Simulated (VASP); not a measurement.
A run of VASP 6.6.1:

Contents of INCAR:

```
ALGO     = Normal         # electronic algorithm
EDIFF    = 1E-6           # SCF threshold, eV
ENCUT    = 500            # plane-wave cutoff, eV
GGA      = PE             # functional
GGA_COMPAT= False        
ISIF     = 2              # what is computed and relaxed
ISMEAR   = 0              # smearing method
LASPH    = True           # aspherical terms in the spheres
LCHARG   = False          # write CHGCAR
LREAL    = False          # projectors in reciprocal space
LWAVE    = False          # write WAVECAR
NBANDS   = 26             # bands
NELM     = 120            # most SCF steps
PREC     = Accurate       # precision mode
SIGMA    = 0.02           # smearing width, eV
```

The input KPOINTS:

```
k-points
0
Gamma
  6 6 4
```

The input POSCAR:

```
CdS
1.0
    4.1962321067      0.0000000000      0.0000000000
   -2.0981160534      3.6340436046      0.0000000000
    0.0000000000      0.0000000000      6.8290468228
Cd S
2 2
Direct
    0.3333333333      0.6666666667      0.0002274276
    0.6666666667      0.3333333333      0.5002274276
    0.3333333333      0.6666666667      0.3767725724
    0.6666666667      0.3333333333      0.8767725724
```

Potentials or basis: VASP PAW PBE potentials, release 64 (Cd, S).

The run is started by

```sh
$ cat potpaw_PBE.64/Cd/POTCAR potpaw_PBE.64/S/POTCAR > POTCAR
$ mpirun -np 1 vasp_std > vasp.out
```

Hardware: 1 thread of Intel Xeon 8481C (shared host).

Question: Estimate the wall time of this run.

Answer: Wall time 38 s on 1 thread of Intel Xeon 8481C, on a shared host, peak memory 0.23 GiB. Counts: scf iterations 14, k points 21.
